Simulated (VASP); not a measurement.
# InAs in VASP: a series of runs

The runs below take InAs through single point, with PBE+D3(BJ).

All numbers are computed with VASP 6.6.1; they aren't measurements. Logs are shortened: lines on timing, memory, paths and dates and some standing lists are left out, and cuts for length are marked.

### 1 The cell of the first run

The cell holds a slab with vacuum, 4 atoms: a = 4.335 Å, b = 4.335 Å, c = 18.839 Å, α = 90.00°, β = 90.00°, γ = 120.00°.

### 2 Single point, PBE+D3(BJ)

INCAR

```
PREC     = Accurate       # precision mode
ENCUT    = 400            # plane-wave cutoff, eV
EDIFF    = 1E-6           # SCF threshold, eV
ISMEAR   = 0              # smearing method
SIGMA    = 0.05           # smearing width, eV
LREAL    = F              # projectors in reciprocal space
LASPH    = T              # aspherical terms in the spheres
NELM     = 120            # most SCF steps
ALGO     = Normal         # electronic algorithm
ISIF     = 2              # what is computed and relaxed
LWAVE    = F              # write WAVECAR
LCHARG   = F              # write CHGCAR
LDIPOL   = T            
IDIPOL   = 3            
DIPOL    = 0.5 0.5 0.380
GGA      = PE             # functional
IVDW     = 12             # dispersion correction
NBANDS   = 26             # bands
GGA_COMPAT= F            
NELMDL   = -8
```

KPOINTS

```
regular mesh
0
Gamma
  6 6 1
```

POSCAR

```
InAs
1.0
    4.3353559979      0.0000000000      0.0000000000
   -2.1676779990      3.7545284287      0.0000000000
    0.0000000000      0.0000000000     18.8390615430
In As
2 2
Direct
    0.3333333333      0.6666666667      0.2744048986
    0.0000000000      1.0000000000      0.5201459489
    0.6666666667      0.3333333333      0.2388654015
    0.3333333333      0.6666666667      0.4846064519
```

Potentials or basis: VASP PAW PBE potentials, release 64 (In_d, As).

The run is started by

```console
$ cat potpaw_PBE.64/In_d/POTCAR potpaw_PBE.64/As/POTCAR > POTCAR
$ mpirun -np 1 vasp_std > vasp.out
```

OUTCAR:

```text
PREC = Accurate
   ENCUT = 400
   EDIFF = 1E-6
   ISMEAR = 0
   LREAL = F
   LASPH = T
   NELM = 120
   ISIF = 2
   GGA = PE
   IVDW = 12
   NELMDL = -8
 IVDW          = 12

 ion  position               nearest neighbor table
   1  0.333  0.667  0.274-   3 2.59   3 2.59   3 2.59
   2  0.000  0.000  0.520-   4 2.59   4 2.59   4 2.59
   3  0.667  0.333  0.239-   1 2.59   1 2.59   1 2.59
   4  0.333  0.667  0.485-   2 2.59   2 2.59   2 2.59

  LATTYP: Found a hexagonal cell.
 ALAT       =     4.3353559979
 C/A-ratio  =     4.3454474216

  Lattice vectors:

 A1 = (   4.3353559979,   0.0000000000,   0.0000000000)
 A2 = (  -2.1676779990,   3.7545284287,   0.0000000000)
 A3 = (   0.0000000000,   0.0000000000,  18.8390615430)

Analysis of symmetry for initial positions (statically):
=====================================================================
 Subroutine PRICEL returns:
 Original cell was already a primitive cell.

 Routine SETGRP: Setting up the symmetry group for a
 hexagonal supercell.

 Subroutine GETGRP returns: Found  6 space group operations
 (whereof  6 operations were pure point group operations)
 out of a pool of 24 trial point group operations.

The static configuration has the point symmetry C_3v.

Analysis of symmetry for dynamics (positions and initial velocities):
=====================================================================
 Subroutine PRICEL returns:
 Original cell was already a primitive cell.

 Routine SETGRP: Setting up the symmetry group for a
 hexagonal supercell.

 Subroutine GETGRP returns: Found  6 space group operations
 (whereof  6 operations were pure point group operations)
 out of a pool of 24 trial point group operations.

The dynamic configuration has the point symmetry C_3v.

 Subroutine INISYM returns: Found  6 space group operations
 (whereof  6 operations are pure point group operations),
 and found     1 'primitive' translations

----------------------------------------------------------------------------------------

                                     Primitive cell

  volume of cell :     306.6475

  direct lattice vectors                    reciprocal lattice vectors
     4.335355998  0.000000000  0.000000000     0.230661565  0.133172517  0.000000000
    -2.167677999  3.754528429  0.000000000     0.000000000  0.266345033  0.000000000
     0.000000000  0.000000000 18.839061543     0.000000000  0.000000000  0.053081200

[... 73 lines left out ...]
   IBRION =     -1    ionic relax: 0-MD 1-quasi-New 2-CG
   NFREE  =      0    steps in history (QN), initial steepest desc. (CG)
   ISIF   =      2    stress and relaxation
   ISYM   =      2    0-nonsym 1-usesym 2-fastsym
   POTIM  = 0.5000    time-step for ionic-motion
   TEBEG  =    0.0;   TEEND  =   0.0 temperature during run
   PSTRESS=    0.0 pullay stress
   NELECT =      36.0000    total number of electrons
   NUPDOWN=      -1.0000    fix difference up-down
   EMIN   =  10.00;   EMAX   =-10.00  energy-range for DOS
   EFERMI =   0.00;   METHOD = LEGACY
   ISMEAR =     0;   SIGMA  =   0.05  broadening in eV -4-tet -1-fermi 0-gaus
   EFERMI_NEDOS =   21; number of points for ismear=-14 and -15
   IALGO  =     38    algorithm
   IMIX   =      4    mixing-type and parameters
     AMIX     =   0.40;   BMIX     =  1.00
     AMIX_MAG =   1.60;   BMIX_MAG =  1.00
  volume/ion in A,a.u.               =      76.66       517.34
  Fermi-wavevector in a.u.,A,eV,Ry     =   0.801609  1.514821  8.742788  0.642577
  Thomas-Fermi vector in A             =   1.909128
   LORBIT       =      0    0 simple, 1 ext, 2 COOP (PROOUT), +10 PAW based schemes
   GGA     = PE    functional components
   LHFCALC =     F    Hartree Fock is set to
   AEXX    =    0.0000 exact exchange contribution
   IVDW    =    12    specifies the selected vdW correction
   LEPSILON=     F    determine dielectric tensor
   LRPA    =     F    only Hartree local field effects (RPA)
 non-spin polarized calculation
 Gauss-broadening in eV      SIGMA  =   0.05
  energy-cutoff  :      400.00
  volume of cell :      306.65
 maximum number of plane-waves:      5613
   NGX = 15   NGY = 15   NGZ = 61

 number of electron      36.0000007 magnetization

 dipolmoment           0.000000      0.000000     -0.168057 electrons x Angstroem

 Free energy of the ion-electron system (eV)
  ---------------------------------------------------
  ext. energy  EPLUGINS =         0.00000000
  ---------------------------------------------------
  free energy    TOTEN  =       -13.89781818 eV

  energy without entropy =      -13.89598874  energy(sigma->0) =      -13.89690346

 E-fermi :  -1.2822     XC(G=0):  -4.1904

 val. band max:       -1.3174952810   @ k =   0.0000   0.0000   0.0000
 cond. band min:      -1.2684951844   @ k =   0.0000   0.0000   0.0000
 fundamental gap:      0.0490000966
 Fermi energy:        -1.2822319436

 k-point     1 :       0.0000    0.0000    0.0000
  band No.  band energies     occupation
      1     -16.2666      2.00000
      2     -16.1531      2.00000
      3     -16.1531      2.00000
      4     -16.0674      2.00000
      5     -16.0674      2.00000
      6     -15.3912      2.00000
[... 192 lines left out ...]
     25       4.4484      0.00000
     26       4.6985      0.00000

------------------------ aborting loop because EDIFF is reached ----------------------------------------

 vacuum level on the upper side and lower side of the slab       (xc-potential included)        -0.916         0.894

 Edisp (eV)   -0.70575

 E8    (eV) :    -0.3348

  FORCE on cell =-STRESS in cart. coord.  units (eV):
  Direction    XX          YY          ZZ          XY          YZ          ZX
  --------------------------------------------------------------------------------------
  -------------------------------------------------------------------------------------
  Total       0.13463     0.13463    -1.04836    -0.00000     0.00000     0.00000
  in kB       0.70342     0.70342    -5.47747    -0.00000     0.00000     0.00000
  external pressure =       -1.36 kB  Pullay stress =        0.00 kB

 VOLUME and BASIS-vectors are now :
 -----------------------------------------------------------------------------
  energy-cutoff  :      400.00
  volume of cell :      306.65
      direct lattice vectors                 reciprocal lattice vectors
     4.335355998  0.000000000  0.000000000     0.230661565  0.133172517  0.000000000
    -2.167677999  3.754528429  0.000000000     0.000000000  0.266345033  0.000000000
     0.000000000  0.000000000 18.839061543     0.000000000  0.000000000  0.053081200

 POSITION                                       TOTAL-FORCE (eV/Angst)
 -----------------------------------------------------------------------------------
     -0.00000      2.50302      5.16953         0.000000      0.000000      0.278160
      0.00000      0.00000      9.79906        -0.000000     -0.000000     -0.089394
      2.16768      1.25151      4.50000        -0.000000      0.000000     -0.033899
     -0.00000      2.50302      9.12953         0.000000     -0.000000     -0.154867
 -----------------------------------------------------------------------------------
    total drift:                                0.000000     -0.000000     -0.000947

  FREE ENERGIE OF THE ION-ELECTRON SYSTEM (eV)
  ---------------------------------------------------
  free  energy   TOTEN  =       -14.6035727151 eV

  energy  without entropy=      -14.6017432700  energy(sigma->0) =      -14.60265799

 vacuum level on the upper side and lower side of the slab         2.222         4.126
```

OSZICAR:

```text
N       E                     dE             d eps       ncg     rms          rms(c)
DAV:   1     0.254059742438E+03    0.25406E+03   -0.12980E+04   380   0.940E+02
DAV:   2     0.120955229636E+02   -0.24196E+03   -0.23671E+03   398   0.269E+02
DAV:   3    -0.137621461960E+02   -0.25858E+02   -0.25652E+02   472   0.117E+02
[... 19 lines left out ...]
DAV:  23    -0.138978056334E+02   -0.11009E-04   -0.51118E-07   368   0.405E-03    0.107E-03
DAV:  24    -0.138978137011E+02   -0.80677E-05   -0.40006E-07   300   0.183E-03    0.867E-04
DAV:  25    -0.138978168301E+02   -0.31290E-05   -0.16865E-07   298   0.128E-03    0.231E-04
DAV:  26    -0.138978180055E+02   -0.11754E-05   -0.91131E-08   278   0.864E-04    0.205E-04
DAV:  27    -0.138978181814E+02   -0.17589E-06   -0.18884E-08   342   0.517E-04
   1 F= -.14603573E+02 E0= -.14602658E+02  d E =-.182945E-02
```

Wall time 2 min (1 thread of Intel Xeon (Emerald Rapids), shared host); peak memory 0.31 GiB.

Results:

* Free energy: -14.6036 eV
* Largest force: 0.278 eV/Å
* Band gap on the k mesh: 0.05 eV
* Dispersion energy per atom: -0.176 eV

Forces in eV/Å, atoms in the order of the input:
```
In   0.000  0.000  0.278
In   0.000  0.000 -0.089
As   0.000  0.000 -0.034
As   0.000  0.000 -0.155
```

Levels at points of the mesh, in eV from the valence-band top:
| k point | band 15 | band 16 | band 17 | band 18 | band 19 | band 20 | band 21 | band 22 |
| --- | --- | --- | --- | --- | --- | --- | --- | --- |
| (0.00, 0.00, 0.00) | -0.88 | -0.88 | 0.00 | 0.00 | 0.05 | 0.86 | 2.25 | 3.91 |
| (0.50, 0.00, 0.00) | -2.12 | -1.48 | -1.24 | -0.47 | 0.82 | 1.73 | 1.94 | 2.83 |

Caveat: semilocal functionals underestimate gaps, and a narrow one can read as zero; spin-orbit coupling is left out, which moves the levels of the heavy elements.

### 3 Single point, PBE+D3(BJ) (layers slid over each other)

INCAR

```
PREC = Accurate
ENCUT = 400
EDIFF = 1E-6
ISMEAR = 0
SIGMA = 0.05
LREAL = False
LASPH = True
NELM = 120
ALGO = Normal
ISIF = 2
LWAVE = False
LCHARG = False
LDIPOL = True
IDIPOL = 3
DIPOL = 0.5 0.5 0.398
GGA = PE
IVDW = 12
NBANDS = 26
GGA_COMPAT = False
NELMDL = -8
```

KPOINTS

```
Automatic mesh
0
Gamma
  6 6 1
```

POSCAR

```
InAs
1.0
    4.3353559979      0.0000000000      0.0000000000
   -2.1676779990      3.7545284287      0.0000000000
    0.0000000000      0.0000000000     18.8390615430
In As
2 2
Direct
    0.3333333333      0.6666666667      0.2744048986
    0.6666666667      0.3333333333      0.5562411651
    0.6666666667      0.3333333333      0.2388654015
    1.0000000000      0.0000000000      0.5207016681
```

Potentials or basis: VASP PAW PBE potentials, release 64 (In_d, As).

The run is started by

```console
$ cat potpaw_PBE.64/In_d/POTCAR potpaw_PBE.64/As/POTCAR > POTCAR
$ mpirun -np 1 vasp_std > vasp.out
```

Run time: 2.5 min. Hardware: 1 thread of Intel Xeon 8481C, shared host; peak memory 0.31 GiB.

The run converged. Its results:

- Free energy: -14.4689 eV
- Largest force: 0.096 eV/Å
- Band gap on the k mesh: 0.10 eV
- Dispersion energy per atom: -0.161 eV

Forces on the atoms (eV/Å):
```
In   0.000  0.000  0.096
In   0.000  0.000 -0.032
As   0.000  0.000 -0.001
As   0.000  0.000 -0.064
```

Levels at points of the mesh, in eV from the valence-band top:
| k point | band 15 | band 16 | band 17 | band 18 | band 19 | band 20 | band 21 | band 22 |
| --- | --- | --- | --- | --- | --- | --- | --- | --- |
| (0.00, 0.00, 0.00) | -0.75 | -0.75 | 0.00 | 0.00 | 0.10 | 0.85 | 2.41 | 3.61 |
| (0.50, 0.00, 0.00) | -1.99 | -1.24 | -1.24 | -0.46 | 0.90 | 1.74 | 1.98 | 2.77 |

Caveat: the cell differs from its parent crystal (layers slid over each other); semilocal functionals underestimate gaps, and a narrow one can read as zero; spin-orbit coupling is left out, which moves the levels of the heavy elements.

(Continued in part 2 of 3.)
